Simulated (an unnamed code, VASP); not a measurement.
## Lu: VASP beside the unnamed code

INCAR

```
SYSTEM = Lu
ALGO = Normal ; EDIFF = 1E-6
ENCUT = 520 ; GGA = PS
ISIF = 2 ; ISMEAR = -1
LASPH = .TRUE. ; LCHARG = .FALSE.
LREAL = .FALSE. ; LWAVE = .FALSE.
NBANDS = 32 ; NELM = 60
PREC = Accurate ; SIGMA = 0.03
```

File KPOINTS:

```
k-points
0
G
  13 13 8
  0 0 0
```

File POSCAR:

```
Lu
1.0
    3.4981600094      0.0000000000      0.0000000000
   -1.7490800047      3.0294954348      0.0000000000
    0.0000000000      0.0000000000      5.5479824696
Lu
2
Direct
    0.3333333333      0.6666666667      0.2500000000
    0.6666666667      0.3333333333      0.7500000000
```

Input for the unnamed code:

```yaml
crystal:
  lattice:
    - [3.4981600094, 0.0, 0.0]
    - [-1.7490800047, 3.0294954348, 0.0]
    - [0.0, 0.0, 5.5479824696]
  atoms:
    - { symbol: Lu, position: [0.3333333333, 0.6666666667, 0.25] }
    - { symbol: Lu, position: [0.6666666667, 0.3333333333, 0.75] }
kpoints:
  mp_grid: { grid: [13, 13, 8] }
  band_path:
    path:
      - [0.0, 0.0, 0.0]
      - [0.5, 0.0, 0.0]
      - [0.3333333333, 0.3333333333, 0.0]
      - [0.0, 0.0, 0.0]
      - [0.0, 0.0, 0.5]
      - [0.5, 0.0, 0.5]
      - [0.3333333333, 0.3333333333, 0.5]
      - [0.0, 0.0, 0.5]
      - [0.5, 0.0, 0.5]
    npoints: 5
scf:
  occupations: { method: fermi_dirac, width: 0.03 }
hamiltonian:
  xc: pbesol
  pseudopotentials: { kind: all_electron, lapw: { basis_error: 0.0005 } }
output:
  forces: true
  stress: true
  eigenvalues: true
```

Change from the starting cell: volume scaled by 0.99.

Alike in both runs: task single point; functional PBEsol; k mesh 13 × 13 × 8; occupations fermi-dirac, width 0.03 eV; no spin polarisation.

|  | VASP | unnamed code |
| --- | --- | --- |
| version | VASP 6.6.1 | unnamed code |
| potentials or method | VASP PAW PBE potentials, release 64 (Lu), cutoff 520 eV | all-electron LAPW, scalar-relativistic |

VASP gave:

```
pressure (GPa)                                                : -2.9
traceless stress, the component that is largest in VASP (GPa) : -0.84
```

**Question.** Which values does the unnamed code return?

**Answer.** Pressure (GPa): -3.0; traceless stress, the component that is largest in VASP (GPa): -0.84.

VASP's potentials were made for PBE, not for PBEsol. The unnamed code ran all-electron here, and VASP with PAW potentials.

Neither program's run includes spin-orbit coupling.

Run times:

- unnamed code: 82 s of wall time on 1 thread of an Arm Neoverse N1, started by `dft run input.yaml --threads 1 --pin off --max-ram 3072MiB --backend cpu --events-out ev --progress --plain --runs-dir out`.

Each time is that of a single run on a shared host, so it is rough. A run may also have computed things that aren't shown. The unnamed code was a development build.
